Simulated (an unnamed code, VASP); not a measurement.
# YTl3Pb in VASP and in the unnamed code

```
Y Tl Pb
1.0
     5.85604    0.00000    0.00000
     0.00000    5.85604    0.00000
     0.00000    0.00000    5.85604
Y Tl Pb
1 3 1
Direct
  0.00000 0.00000 0.00000
  0.00000 0.50000 0.50000
  0.50000 0.00000 0.50000
  0.50000 0.50000 0.00000
  0.50000 0.50000 0.50000
```

Alike in both runs: functional PBE; k mesh 4 × 4 × 4; occupations gaussian, width 0.1 eV; no spin polarisation.

The unnamed code relaxed the structure, and its values are those at the end. VASP's run is a single point on that final structure, the one shown.

|  | VASP | unnamed code |
| --- | --- | --- |
| version | VASP 6.6.1 | unnamed code |
| potentials or method | VASP PAW PBE potentials, release 64 (Y_sv, Tl_d, Pb_d) | scalar-relativistic, plane waves, PAW |
| plane-wave cutoff (eV) | 520 | 420 |
| valence electrons in the cell | 64 | 64 |

|  | VASP | unnamed code | unnamed code less VASP |
| --- | --- | --- | --- |
| gap on the k mesh at the Fermi level (eV) | none | none | - |
| pressure (GPa) | 0.3 | 0.4 | +0.04 |

A gap of «none» marks a metal or a gap that the smearing closes.

Neither program's run includes spin-orbit coupling.

Run times:

- unnamed code: 20 s of wall time on 1 thread of an Arm Neoverse V2, started by `dft run input.yaml --threads 1 --pin off --max-ram 2560MiB --backend cpu --events-out ev --progress --plain --runs-dir out`.

Each time is that of a single run on a shared host, so it is rough. The unnamed code's time covers its whole relaxation, of 6 steps. The unnamed code was a development build.
